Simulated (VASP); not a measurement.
Al2TlHgSe4, 8 atoms in the cell. The typed cell holds 8 atoms: a = 6.431 Å, b = 6.767 Å, c = 6.508 Å, α = 104.54°, β = 117.50°, γ = 56.65°. 

* Program: VASP 6.6.1
* Task: single point
* Functional: PBE
* Potentials or basis: VASP PAW PBE potentials, release 64 (Hg, Tl_d, Se, Al)
* Cutoff: 400 eV
* k mesh: 3 × 3 × 3
* Occupations: fermi-dirac, width 0.05 eV
* Spin: no spin polarisation
* Dipole correction: no
* Further INCAR settings: ALGO = Normal; EDIFF = 1e-06; NBANDS = 38

Potentials or basis: VASP PAW PBE potentials, release 64 (Hg, Tl_d, Se, Al).

The run is started by

```bash
$ cat potpaw_PBE.64/Hg/POTCAR potpaw_PBE.64/Tl_d/POTCAR potpaw_PBE.64/Se/POTCAR potpaw_PBE.64/Al/POTCAR > POTCAR
$ mpirun -np 1 vasp_std > vasp.out
```

Hardware: 1 thread of Intel Xeon 8481C (shared host).

Q: Estimate the wall time of this run.

A: Wall time 120 s on 1 thread of Intel Xeon 8481C, with other jobs on the host, peak memory 0.33 GiB. Counts: scf iterations 14, k points 14.
